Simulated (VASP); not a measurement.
Here is a VASP 6.6.1 calculation.

INCAR

```
ALGO = Fast ; EDIFF = 1E-6
ENCUT = 520 ; GGA = PE
ISIF = 2 ; ISMEAR = 0
ISPIN = 2 ; LASPH = T
LCHARG = F ; LMAXMIX = 6
LORBIT = 11 ; LREAL = F
LWAVE = F ; MAGMOM = 0 3.56 3.56 3.56
NBANDS = 37 ; NELM = 150
PREC = Accurate ; SIGMA = 0.05
```

The input KPOINTS:

```
k-points
0
Gamma
  8 8 8
```

POSCAR

```
LaMn3
1.0
    4.1647419280      0.0000000000      0.0000000000
    0.0000000000      4.1647419280      0.0000000000
    0.0000000000      0.0000000000      4.1647419280
La Mn
1 3
Direct
    0.0000000000      0.0000000000      0.0000000000
    0.0000000000      0.5000000000      0.5000000000
    0.5000000000      0.5000000000      0.0000000000
    0.5000000000      0.0000000000      0.5000000000
```

Potentials or basis: VASP PAW PBE potentials, release 64 (La, Mn_pv).

The run is started by

```console
$ cat potpaw_PBE.64/La/POTCAR potpaw_PBE.64/Mn_pv/POTCAR > POTCAR
$ mpirun -np 1 vasp_std > vasp.out
```

Predict the site moments.

La -0.22; Mn +3.18 μB.

Estimate the net moment.

9.45 μB per cell.

What does it give for the pressure?

0.0 GPa.

Cost: the PBE single point behind this (4 atoms in its input) took 8 min on one MPI rank of Intel Xeon Platinum 8375C (Ice Lake). The host was shared with other jobs, which can slow a run.
